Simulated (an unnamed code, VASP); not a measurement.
One calculation of ZnCoC4N4, two programs

```
Zn Co C N
1.0
     5.88616    0.00000    0.00000
     0.00000    5.88616    0.00000
     0.00000    0.00000    5.88616
Zn Co C N
1 1 4 4
Direct
  0.00000 0.00000 0.00000
  0.50000 0.50000 0.50000
  0.19704 0.19704 0.19704
  0.19704 0.80296 0.80296
  0.80296 0.19704 0.80296
  0.80296 0.80296 0.19704
  0.31141 0.31141 0.31141
  0.31141 0.68859 0.68859
  0.68859 0.31141 0.68859
  0.68859 0.68859 0.31141
```

Alike in both runs: functional PBE; k mesh 4 × 4 × 4; occupations gaussian, width 0.1 eV; collinear spin.

The unnamed code relaxed the structure, and its values are those at the end. VASP's run is a single point on that final structure, the one shown.

|  | VASP | unnamed code |
| --- | --- | --- |
| version | VASP 6.6.1 | unnamed code |
| potentials or method | VASP PAW PBE potentials, release 64 (Zn, Co_sv, C, N) | scalar-relativistic, plane waves, PAW |
| plane-wave cutoff (eV) | 700 | 420 |
| valence electrons in the cell | 65 | 65 |

|  | VASP | unnamed code | unnamed code less VASP |
| --- | --- | --- | --- |
| gap on the k mesh at the Fermi level (eV) | 1.45 | 1.44 | -0.009 |
| least direct gap on the mesh (eV) | 1.54 | 1.53 | -0.008 |
| pressure (GPa) | 0.3 | 0.0 | -0.25 |
| rms of the force components (eV/Å) | 0.177 | 0.012 | -0.1651 |
| net moment per atom (μB) | 0.30 | 0.30 | 0.000 |
| size of the moment on the site where the two differ most (μB) | 2.41 | 2.29 | -0.120 |

Site moments also hang on the region over which each program counts them. One of these differences is far larger than is usual between the two programs; its cause wasn't traced. With one functional, cell and mesh, what is left measures potentials, basis and numerics.

Noted on VASP's run: the standard files for N, O and F lose accuracy on very short bonds.

Run times:

|  | unnamed code | VASP |
| --- | --- | --- |
| wall time | 60 s | not given |
| run on | 1 thread | 1 core |
| processor | Intel Xeon Platinum 8488C (Sapphire Rapids) | Intel Xeon 6975P-C (Granite Rapids) |
| launch command | `dft run input.yaml --threads 1 --pin off --max-ram 2560MiB --backend cpu --events-out ev --progress --plain --runs-dir out` | `mpirun -np 1 vasp_std > vasp.out` |

Each time is that of a single run on a shared host, so it is rough. The unnamed code's time covers its whole relaxation, of 5 steps. The unnamed code was a development build. These times show the scale of the cost.
